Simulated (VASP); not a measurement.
# Cs2As (Fm-3m) in VASP: a series of runs

Runs on Cs2As. Level: PBEsol. Tasks: single point.

Program: VASP 6.6.1. These are calculated values, not measurements. Logs are shortened: lines on timing, memory, paths and dates and some standing lists are left out, and cuts for length are marked.

### Step 1. The cell of the first run

It takes space group Fm-3m (No. 225, cubic). The conventional cell has a = 8.428 Å, b = 8.428 Å, c = 8.428 Å, α = 90.00°, β = 90.00°, γ = 90.00°. Within 4.8 Å of Cs (site symmetry -43m) lie 4 As at 3.65 Å and 6 Cs at 4.21 Å. Within 4.8 Å of As (site symmetry m-3m) lie 8 Cs at 3.65 Å.

### Step 2. Single point, PBEsol

INCAR reads:

```
SYSTEM = Cs2As
ALGO = Normal
EDIFF = 1E-6
ENCUT = 500
GGA = PS
GGA_COMPAT = .False.
ISIF = 2
ISMEAR = -1
LASPH = .True.
LCHARG = .False.
LREAL = .False.
LWAVE = .False.
NBANDS = 18
NELM = 120
PREC = Accurate
SIGMA = 0.0902
```

KPOINTS reads:

```
k-points
0
Gamma
  5 5 5
  0 0 0
```

POSCAR reads:

```
Cs2As
1.0
    0.0000000000      4.2141757601      4.2141757601
    4.2141757601      0.0000000000      4.2141757601
    4.2141757601      4.2141757601      0.0000000000
Cs As
2 1
Direct
    0.2500000000      0.2500000000      0.2500000000
    0.7500000000      0.7500000000      0.7500000000
    0.0000000000      0.0000000000      0.0000000000
```

Potentials or basis: VASP PAW PBE potentials, release 64 (Cs_sv, As).

On the command line:

```console
$ cat potpaw_PBE.64/Cs_sv/POTCAR potpaw_PBE.64/As/POTCAR > POTCAR
$ mpirun -np 1 vasp_std > vasp.out
```

OUTCAR:

```text
SYSTEM = Cs2As
   EDIFF = 1E-6
   ENCUT = 500
   GGA = PS
   ISIF = 2
   ISMEAR = -1
   LASPH = .True.
   LREAL = .False.
   NELM = 120
   PREC = Accurate

 ion  position               nearest neighbor table
   1  0.250  0.250  0.250-
   2  0.750  0.750  0.750-
   3  0.000  0.000  0.000-

  LATTYP: Found a face centered cubic cell.
 ALAT       =     8.4283515202

  Lattice vectors:

 A1 = (   0.0000000000,   4.2141757601,   4.2141757601)
 A2 = (   4.2141757601,   0.0000000000,   4.2141757601)
 A3 = (   4.2141757601,   4.2141757601,   0.0000000000)

Analysis of symmetry for initial positions (statically):
=====================================================================
 Subroutine PRICEL returns:
 Original cell was already a primitive cell.

 Routine SETGRP: Setting up the symmetry group for a
 face centered cubic supercell.

 Subroutine GETGRP returns: Found 48 space group operations
 (whereof 48 operations were pure point group operations)
 out of a pool of 48 trial point group operations.

The static configuration has the point symmetry O_h .

Analysis of symmetry for dynamics (positions and initial velocities):
=====================================================================
 Subroutine PRICEL returns:
 Original cell was already a primitive cell.

 Routine SETGRP: Setting up the symmetry group for a
 face centered cubic supercell.

 Subroutine GETGRP returns: Found 48 space group operations
 (whereof 48 operations were pure point group operations)
 out of a pool of 48 trial point group operations.

The dynamic configuration has the point symmetry O_h .

 Subroutine INISYM returns: Found 48 space group operations
 (whereof 48 operations are pure point group operations),
 and found     1 'primitive' translations

----------------------------------------------------------------------------------------

                                     Primitive cell

  volume of cell :     149.6814

  direct lattice vectors                    reciprocal lattice vectors
     0.000000000  4.214175760  4.214175760    -0.118647163  0.118647163  0.118647163
     4.214175760  0.000000000  4.214175760     0.118647163 -0.118647163  0.118647163
     4.214175760  4.214175760  0.000000000     0.118647163  0.118647163 -0.118647163

  length of vectors
     5.959744514  5.959744514  5.959744514     0.205502915  0.205502915  0.205502915

  position of ions in fractional coordinates (direct lattice)
     0.250000000  0.250000000  0.250000000
     0.750000000  0.750000000  0.750000000
     0.000000000  0.000000000  0.000000000

  ion indices of the primitive-cell ions
   primitive index   ion index
                 1           1
                 2           2
                 3           3

----------------------------------------------------------------------------------------

 KPOINTS: k-points

Automatic generation of k-mesh.
 Grid dimensions read from file:
 generate k-points for:    5    5    5

 Generating k-lattice:

  Cartesian coordinates                     Fractional coordinates (reciprocal lattice)
    -0.023729433  0.023729433  0.023729433     0.200000000  0.000000000  0.000000000
     0.023729433 -0.023729433  0.023729433     0.000000000  0.200000000  0.000000000
     0.023729433  0.023729433 -0.023729433     0.000000000  0.000000000  0.200000000

  Length of vectors
     0.041100583  0.041100583  0.041100583

  Shift w.r.t. Gamma in fractional coordinates (k-lattice)
     0.000000000  0.000000000  0.000000000

 Subroutine IBZKPT returns following result:
 ===========================================

 Found     10 irreducible k-points:

 Following reciprocal coordinates:
            Coordinates               Weight
  0.000000  0.000000  0.000000      1.000000
  0.200000  0.000000  0.000000      8.000000
  0.400000  0.000000  0.000000      8.000000
  0.200000  0.200000  0.000000      6.000000
  0.400000  0.200000  0.000000     24.000000
 -0.400000  0.200000  0.000000     24.000000
 -0.200000  0.200000  0.000000     12.000000
  0.400000  0.400000  0.000000      6.000000
 -0.400000  0.400000  0.000000     12.000000
 -0.400000  0.400000  0.200000     24.000000
   k-points           NKPTS =     10   k-points in BZ     NKDIM =     10   number of bands    NBANDS=     18
   number of dos      NEDOS =    301   number of ions     NIONS =      3
   total plane-waves  NPLWV = 110592
   dimension x,y,z NGX =    48 NGY =   48 NGZ =   48
   dimension x,y,z NGXF=    96 NGYF=   96 NGZF=   96
   ions per type =               2   1
   NGX,Y,Z   is equivalent  to a cutoff of  13.39, 13.39, 13.39 a.u.
   NGXF,Y,Z  is equivalent  to a cutoff of  26.78, 26.78, 26.78 a.u.
 SYSTEM =  Cs2As
   PREC   = accura    normal or accurate (medium, high low for compatibility)
   ISTART =      0    job   : 0-new  1-cont  2-samecut
   ICHARG =      2    charge: 1-file 2-atom 10-const
   ISPIN  =      1    spin polarized calculation?
   LNONCOLLINEAR =      F non collinear calculations
   LSORBIT =      F    spin-orbit coupling
   LASPH  =      T    aspherical Exc in radial PAW
   ENCUT  =  500.0 eV  36.75 Ry    6.06 a.u.  10.87 10.87 10.87*2*pi/ulx,y,z
   NELM   =    120;   NELMIN=  2; NELMDL= -5     # of ELM steps
   EDIFF  = 0.1E-05   stopping-criterion for ELM
   LREAL  =      F    real-space projection
   EDIFFG = 0.1E-04   stopping-criterion for IOM
   NSW    =      0    number of steps for IOM
   IBRION =     -1    ionic relax: 0-MD 1-quasi-New 2-CG
   NFREE  =      0    steps in history (QN), initial steepest desc. (CG)
   ISIF   =      2    stress and relaxation
   ISYM   =      2    0-nonsym 1-usesym 2-fastsym
   POTIM  = 0.5000    time-step for ionic-motion
   TEBEG  =    0.0;   TEEND  =   0.0 temperature during run
   PSTRESS=    0.0 pullay stress
   NELECT =      23.0000    total number of electrons
   NUPDOWN=      -1.0000    fix difference up-down
   EMIN   =  10.00;   EMAX   =-10.00  energy-range for DOS
   EFERMI =   0.00;   METHOD = LEGACY
   ISMEAR =    -1;   SIGMA  =   0.09  broadening in eV -4-tet -1-fermi 0-gaus
   EFERMI_NEDOS =   21; number of points for ismear=-14 and -15
   IALGO  =     38    algorithm
   IMIX   =      4    mixing-type and parameters
     AMIX     =   0.40;   BMIX     =  1.00
     AMIX_MAG =   1.60;   BMIX_MAG =  1.00
  volume/ion in A,a.u.               =      49.89       336.70
  Fermi-wavevector in a.u.,A,eV,Ry     =   0.876856  1.657017 10.461192  0.768876
  Thomas-Fermi vector in A             =   1.996724
   LORBIT       =      0    0 simple, 1 ext, 2 COOP (PROOUT), +10 PAW based schemes
   GGA     = PS    functional components
   LHFCALC =     F    Hartree Fock is set to
   AEXX    =    0.0000 exact exchange contribution
   IVDW    =     0    specifies the selected vdW correction
   LEPSILON=     F    determine dielectric tensor
   LRPA    =     F    only Hartree local field effects (RPA)
 non-spin polarized calculation
  energy-cutoff  :      500.00
  volume of cell :      149.68
 maximum number of plane-waves:      3839
 NGX is ok and might be reduce to    48

 number of electron      22.9999998 magnetization

 Free energy of the ion-electron system (eV)
  ---------------------------------------------------
  ext. energy  EPLUGINS =         0.00000000
  ---------------------------------------------------
  free energy    TOTEN  =        -7.53236358 eV

  energy without entropy =       -7.38026878  energy(sigma->0) =       -7.45631618

 E-fermi :   0.9493     XC(G=0):  -7.4663

 val. band max:        0.8419940890   @ k =   0.4000   0.2000   0.0000
 cond. band min:       0.9681446272   @ k =  -0.4000   0.4000   0.0000
 fundamental gap:      0.1261505383
 Fermi energy:         0.9492816714

 k-point     1 :       0.0000    0.0000    0.0000
  band No.  band energies     occupation
      1     -20.9632      2.00000
      2     -20.7934      2.00000
      3      -7.9840      2.00000
      4      -7.9840      2.00000
      5      -7.9840      2.00000
      6      -7.6992      2.00000
[... 10 lines left out ...]
     17       6.1967      0.00000
     18       6.1967      0.00000

 k-point     2 :       0.2000    0.0000    0.0000
  band No.  band energies     occupation
      1     -20.9463      2.00000
      2     -20.8090      2.00000
      3      -8.1378      2.00000
      4      -7.9463      2.00000
      5      -7.9463      2.00000
      6      -7.9019      2.00000
[... 10 lines left out ...]
     17       6.1194      0.00000
     18       6.1194      0.00000

 k-point     3 :       0.4000    0.0000    0.0000
  band No.  band energies     occupation
      1     -20.9028      2.00000
      2     -20.8504      2.00000
      3      -8.4409      2.00000
      4      -7.8387      2.00000
      5      -7.8387      2.00000
      6      -7.8271      2.00000
[... 10 lines left out ...]
     17       5.8869      0.00000
     18       5.8870      0.00000

 k-point     4 :       0.2000    0.2000    0.0000
  band No.  band energies     occupation
      1     -20.9426      2.00000
      2     -20.8120      2.00000
      3      -8.2398      2.00000
      4      -8.0377      2.00000
      5      -8.0377      2.00000
      6      -7.7665      2.00000
[... 10 lines left out ...]
     17       5.8419      0.00000
     18       5.8419      0.00000

 k-point     5 :       0.4000    0.2000    0.0000
  band No.  band energies     occupation
      1     -20.9132      2.00000
      2     -20.8393      2.00000
      3      -8.5396      2.00000
      4      -8.0287      2.00000
      5      -8.0276      2.00000
      6      -7.5845      2.00000
[... 10 lines left out ...]
     17       5.5759      0.00000
     18       5.7579      0.00000

 k-point     6 :      -0.4000    0.2000    0.0000
  band No.  band energies     occupation
      1     -20.8813      2.00000
      2     -20.8705      2.00000
      3      -8.6198      2.00000
      4      -8.0160      2.00000
      5      -7.9111      2.00000
      6      -7.6778      2.00000
[... 10 lines left out ...]
     17       5.5087      0.00000
     18       6.1212      0.00000

 k-point     7 :      -0.2000    0.2000    0.0000
  band No.  band energies     occupation
      1     -20.9225      2.00000
      2     -20.8310      2.00000
      3      -8.4238      2.00000
      4      -7.9937      2.00000
      5      -7.8343      2.00000
      6      -7.7902      2.00000
[... 10 lines left out ...]
     17       5.9967      0.00000
     18       6.2440      0.00000

 k-point     8 :       0.4000    0.4000    0.0000
  band No.  band energies     occupation
      1     -20.9089      2.00000
      2     -20.8418      2.00000
      3      -8.7248      2.00000
      4      -8.1206      2.00000
      5      -8.1206      2.00000
      6      -7.3930      2.00000
[... 10 lines left out ...]
     17       5.8765      0.00000
     18       5.8765      0.00000

 k-point     9 :      -0.4000    0.4000    0.0000
  band No.  band energies     occupation
      1     -20.8925      2.00000
      2     -20.8578      2.00000
      3      -8.7689      2.00000
      4      -8.1100      2.00000
      5      -8.0773      2.00000
      6      -7.4666      2.00000
[... 10 lines left out ...]
     17       5.6703      0.00000
     18       6.0496      0.00000

 k-point    10 :      -0.4000    0.4000    0.2000
  band No.  band energies     occupation
      1     -20.8895      2.00000
      2     -20.8613      2.00000
      3      -8.7158      2.00000
      4      -8.1579      2.00000
      5      -7.8841      2.00000
      6      -7.6900      2.00000
[... 10 lines left out ...]
     17       6.0605      0.00000
     18       6.0801      0.00000

------------------------ aborting loop because EDIFF is reached ----------------------------------------

  FORCE on cell =-STRESS in cart. coord.  units (eV):
  Direction    XX          YY          ZZ          XY          YZ          ZX
  --------------------------------------------------------------------------------------
  -------------------------------------------------------------------------------------
  Total        0.0612687      0.0612687      0.0612687      0.0000000      0.0000000      0.0000000
  in kB        0.6558146      0.6558146      0.6558146      0.0000000      0.0000000      0.0000000
  external PRESSURE =       0.6558146 kB  Pullay stress =       0.0000000 kB

 VOLUME and BASIS-vectors are now :
 -----------------------------------------------------------------------------
  energy-cutoff  :      500.00
  volume of cell :      149.68
      direct lattice vectors                 reciprocal lattice vectors
     0.000000000  4.214175760  4.214175760    -0.118647163  0.118647163  0.118647163
     4.214175760  0.000000000  4.214175760     0.118647163 -0.118647163  0.118647163
     4.214175760  4.214175760  0.000000000     0.118647163  0.118647163 -0.118647163

 POSITION                                       TOTAL-FORCE (eV/Angst)
 -----------------------------------------------------------------------------------
      2.10709      2.10709      2.10709         0.000000      0.000000      0.000000
      6.32126      6.32126      6.32126        -0.000000     -0.000000     -0.000000
      0.00000      0.00000      0.00000        -0.000000     -0.000000     -0.000000
 -----------------------------------------------------------------------------------
    total drift:                               -0.000000     -0.000000     -0.000000

  FREE ENERGIE OF THE ION-ELECTRON SYSTEM (eV)
  ---------------------------------------------------
  free  energy   TOTEN  =        -7.5323635823 eV

  energy  without entropy=       -7.3802687761  energy(sigma->0) =       -7.45631618
```

Wall time 35 s (1 thread of Intel Xeon 8481C, shared host); peak memory 0.32 GiB.

What came out:

| Property | Result |
| --- | --- |
| Free energy | -7.5324 eV |
| Pressure | 0.1 GPa |
| Band gap on the k mesh | zero (an odd number of electrons rules out a gap without spin polarisation) |

Caveat: the PAW data sets were made with another functional, which shifts forces and pressure a little; spin-orbit coupling is left out, which moves the levels of the heavy elements.

(Part 1 of 2 ends here.)

The gap in the log of VASP goes by the Fermi energy; the results here count the filled bands.